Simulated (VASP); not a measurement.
# HBr (I4/mmm) in VASP: further runs

HBr is run at these levels: PBEsol; tasks: single point.

Program: VASP 6.6.1. These are calculated values, not measurements. Logs are shortened: lines on timing, memory, paths and dates and some standing lists are left out, and cuts for length are marked.

## 1. The cell of the first run

Symmetry: I4/mmm, No. 139, tetragonal system. Conventional cell: a = 5.446 Å, b = 5.446 Å, c = 3.342 Å, α = 90.00°, β = 90.00°, γ = 90.00°. Within 2.2 Å of H (site symmetry 4/mmm) lie 2 Br at 1.67 Å. Within 2.2 Å of Br (site symmetry 4/mmm) lie 2 H at 1.67 Å.

## 2. Single point, PBEsol

The input, INCAR:

```
SYSTEM = HBr
PREC = Accurate
ENCUT = 520
EDIFF = 1E-7
ISMEAR = 0
SIGMA = 0.02
LREAL = .False.
LASPH = .True.
NELM = 60
ALGO = Normal
ISIF = 2
LWAVE = .False.
LCHARG = .False.
GGA = PS
NBANDS = 16
```

The input, KPOINTS:

```
regular mesh
0
Gamma
  6 6 8
  0 0 0
```

The input, POSCAR:

```
HBr
1.0
    5.4459128321      0.0000000000      0.0000000000
    0.0000000000      5.4459128321      0.0000000000
    0.0000000000      0.0000000000      3.3423027822
H Br
2 2
Direct
    0.0000000000      0.0000000000      0.0000000000
    0.5000000000      0.5000000000      0.5000000000
    0.0000000000      0.0000000000      0.5000000000
    0.5000000000      0.5000000000      0.0000000000
```

Potentials or basis: VASP PAW PBE potentials, release 64 (H, Br).

The run is started by

```
$ cat potpaw_PBE.64/H/POTCAR potpaw_PBE.64/Br/POTCAR > POTCAR
$ mpirun -np 1 vasp_std > vasp.out
```

OUTCAR:

```text
SYSTEM = HBr
   PREC = Accurate
   ENCUT = 520
   EDIFF = 1E-7
   ISMEAR = 0
   LREAL = .False.
   LASPH = .True.
   NELM = 60
   ISIF = 2
   GGA = PS

 ion  position               nearest neighbor table
   1  0.000  0.000  0.000-   3 1.67   3 1.67
   2  0.500  0.500  0.500-   4 1.67   4 1.67
   3  0.000  0.000  0.500-   1 1.67   1 1.67
   4  0.500  0.500  0.000-   2 1.67   2 1.67

  LATTYP: Found a simple tetragonal cell.
 ALAT       =     5.4459128321
 C/A-ratio  =     0.6137268233

  Lattice vectors:

 A1 = (   5.4459128321,   0.0000000000,   0.0000000000)
 A2 = (   0.0000000000,   5.4459128321,   0.0000000000)
 A3 = (   0.0000000000,   0.0000000000,   3.3423027822)

Analysis of symmetry for initial positions (statically):
=====================================================================
 Subroutine PRICEL returns following result:

  LATTYP: Found a body centered tetragonal cell.
 ALAT       =     5.4459128321
 C/A-ratio  =     0.6137268233

  Lattice vectors:

 A1 = (   2.7229564161,  -2.7229564161,  -1.6711513911)
 A2 = (  -2.7229564161,   2.7229564161,  -1.6711513911)
 A3 = (   2.7229564161,   2.7229564161,   1.6711513911)

   2 primitive cells build up your supercell.

 Routine SETGRP: Setting up the symmetry group for a
 simple tetragonal supercell.

 Subroutine GETGRP returns: Found 16 space group operations
 (whereof 16 operations were pure point group operations)
 out of a pool of 16 trial point group operations.

The static configuration has the point symmetry D_4h.

Analysis of symmetry for dynamics (positions and initial velocities):
=====================================================================
 Subroutine PRICEL returns following result:

  LATTYP: Found a body centered tetragonal cell.
 ALAT       =     5.4459128321
 C/A-ratio  =     0.6137268233

  Lattice vectors:

 A1 = (   2.7229564161,  -2.7229564161,  -1.6711513911)
 A2 = (  -2.7229564161,   2.7229564161,  -1.6711513911)
 A3 = (   2.7229564161,   2.7229564161,   1.6711513911)

   2 primitive cells build up your supercell.

 Routine SETGRP: Setting up the symmetry group for a
 simple tetragonal supercell.

 Subroutine GETGRP returns: Found 16 space group operations
 (whereof 16 operations were pure point group operations)
 out of a pool of 16 trial point group operations.

The dynamic configuration has the point symmetry D_4h.

[... 97 lines left out ...]
   NELM   =     60;   NELMIN=  2; NELMDL= -5     # of ELM steps
   EDIFF  = 0.1E-06   stopping-criterion for ELM
   LREAL  =      F    real-space projection
   EDIFFG = 0.1E-05   stopping-criterion for IOM
   NSW    =      0    number of steps for IOM
   IBRION =     -1    ionic relax: 0-MD 1-quasi-New 2-CG
   NFREE  =      0    steps in history (QN), initial steepest desc. (CG)
   ISIF   =      2    stress and relaxation
   ISYM   =      2    0-nonsym 1-usesym 2-fastsym
   POTIM  = 0.5000    time-step for ionic-motion
   TEBEG  =    0.0;   TEEND  =   0.0 temperature during run
   PSTRESS=    0.0 pullay stress
   NELECT =      16.0000    total number of electrons
   NUPDOWN=      -1.0000    fix difference up-down
   EMIN   =  10.00;   EMAX   =-10.00  energy-range for DOS
   EFERMI =   0.00;   METHOD = LEGACY
   ISMEAR =     0;   SIGMA  =   0.02  broadening in eV -4-tet -1-fermi 0-gaus
   EFERMI_NEDOS =   21; number of points for ismear=-14 and -15
   IALGO  =     38    algorithm
   IMIX   =      4    mixing-type and parameters
     AMIX     =   0.40;   BMIX     =  1.00
     AMIX_MAG =   1.60;   BMIX_MAG =  1.00
  volume/ion in A,a.u.               =      24.78       167.23
  Fermi-wavevector in a.u.,A,eV,Ry     =   0.891359  1.684423 10.810102  0.794520
  Thomas-Fermi vector in A             =   2.013168
   LORBIT       =      0    0 simple, 1 ext, 2 COOP (PROOUT), +10 PAW based schemes
   GGA     = PS    functional components
   LHFCALC =     F    Hartree Fock is set to
   AEXX    =    0.0000 exact exchange contribution
   IVDW    =     0    specifies the selected vdW correction
   LEPSILON=     F    determine dielectric tensor
   LRPA    =     F    only Hartree local field effects (RPA)
 non-spin polarized calculation
 Gauss-broadening in eV      SIGMA  =   0.02
  energy-cutoff  :      520.00
  volume of cell :       99.13
 maximum number of plane-waves:      2704
 NGX is ok and might be reduce to    42

 number of electron      16.0000002 magnetization

 Free energy of the ion-electron system (eV)
  ---------------------------------------------------
  ext. energy  EPLUGINS =         0.00000000
  ---------------------------------------------------
  free energy    TOTEN  =       -10.09706484 eV

  energy without entropy =      -10.09706484  energy(sigma->0) =      -10.09706484

 E-fermi :  -2.5859     XC(G=0):  -6.8965

 val. band max:       -2.6968619103   @ k =   0.5000   0.5000   0.2500
 cond. band min:      -1.2731927483   @ k =   0.0000   0.0000   0.0000
 fundamental gap:      1.4236691620
 Fermi energy:        -2.5859013440

 k-point     1 :       0.0000    0.0000    0.0000
  band No.  band energies     occupation
      1     -16.9613      2.00000
      2     -16.7304      2.00000
      3      -4.1358      2.00000
      4      -4.1358      2.00000
      5      -3.2197      2.00000
      6      -3.0175      2.00000
[... 433 lines left out ...]
      3      -7.4677      2.00000
      4      -7.4677      2.00000
      5      -3.3729      2.00000
      6      -3.3729      2.00000
[... 8 lines left out ...]
     15       8.8454      0.00000
     16       8.8454      0.00000

 [... further k-points ...]

------------------------ aborting loop because EDIFF is reached ----------------------------------------

  FORCE on cell =-STRESS in cart. coord.  units (eV):
  Direction    XX          YY          ZZ          XY          YZ          ZX
  --------------------------------------------------------------------------------------
  -------------------------------------------------------------------------------------
  Total       -0.0156247     -0.0156247      0.0745565      0.0000000      0.0000000      0.0000000
  in kB       -0.2525428     -0.2525428      1.2050613      0.0000000      0.0000000      0.0000000
  external PRESSURE =       0.2333252 kB  Pullay stress =       0.0000000 kB

 VOLUME and BASIS-vectors are now :
 -----------------------------------------------------------------------------
  energy-cutoff  :      520.00
  volume of cell :       99.13
      direct lattice vectors                 reciprocal lattice vectors
     5.445912832  0.000000000  0.000000000     0.183623945  0.000000000  0.000000000
     0.000000000  5.445912832  0.000000000     0.000000000  0.183623945  0.000000000
     0.000000000  0.000000000  3.342302782     0.000000000  0.000000000  0.299194916

 POSITION                                       TOTAL-FORCE (eV/Angst)
 -----------------------------------------------------------------------------------
      0.00000      0.00000      0.00000        -0.000000      0.000000      0.000000
      2.72296      2.72296      1.67115        -0.000000      0.000000      0.000000
      0.00000      0.00000      1.67115        -0.000000      0.000000      0.000000
      2.72296      2.72296      0.00000         0.000000     -0.000000     -0.000000
 -----------------------------------------------------------------------------------
    total drift:                                0.000000     -0.000000     -0.000000

  FREE ENERGIE OF THE ION-ELECTRON SYSTEM (eV)
  ---------------------------------------------------
  free  energy   TOTEN  =       -10.0970648370 eV

  energy  without entropy=      -10.0970648370  energy(sigma->0) =      -10.09706484
```

stdout:

```text
POSCAR found type information on POSCAR H Br
 POSCAR found :  2 types and       4 ions
 scaLAPACK will be used
 -----------------------------------------------------------------------------
|                                                                             |
|                                                                             |
|     You enforced a specific xc type in the INCAR file but a different       |
|     I HOPE YOU KNOW WHAT YOU ARE DOING!                                     |
|                                                                             |
 -----------------------------------------------------------------------------

 LDA part: xc-table for (Slater+PW92), standard interpolation
 POSCAR, INCAR and KPOINTS ok, starting setup
 FFT: planning ... GRIDC
 FFT: planning ... GRID_SOFT
 FFT: planning ... GRID
 WAVECAR not read
 entering main loop
```

Wall time 28 s (1 thread of Intel Xeon 6975P-C (Granite Rapids), shared host); peak memory 0.24 GiB.

Results:

```
Free energy            : -10.0971 eV
Pressure               : 0.0 GPa
Band gap on the k mesh : 1.42 eV
```

Stress tensor (GPa, compression positive):
```
-0.03  0.00  0.00
 0.00 -0.03  0.00
 0.00  0.00  0.12
```

Levels at points of the mesh, in eV from the valence-band top:
| k point | band 5 | band 6 | band 7 | band 8 | band 9 | band 10 | band 11 | band 12 |
| --- | --- | --- | --- | --- | --- | --- | --- | --- |
| (0.00, 0.00, 0.00) | -0.52 | -0.32 | -0.30 | -0.30 | 1.42 | 1.70 | 5.95 | 7.33 |
| (0.50, 0.00, 0.00) | -0.92 | -0.92 | -0.42 | -0.42 | 1.56 | 1.56 | 8.15 | 8.15 |
| (0.50, 0.50, 0.00) | -0.42 | -0.42 | -0.15 | -0.15 | 1.57 | 1.57 | 8.60 | 8.60 |
| (0.00, 0.00, 0.50) | -0.16 | -0.16 | -0.16 | -0.16 | 8.93 | 8.93 | 8.93 | 8.93 |
| (0.50, 0.00, 0.50) | -0.21 | -0.21 | -0.14 | -0.14 | 7.44 | 7.44 | 8.38 | 8.38 |
| (0.50, 0.50, 0.50) | -0.26 | -0.26 | -0.26 | -0.26 | 8.41 | 8.41 | 8.41 | 8.41 |

Caveat: the PAW data sets were made with another functional, which shifts forces and pressure a little. A k mesh can miss the band edges.

(Continued in part 2 of 2.)
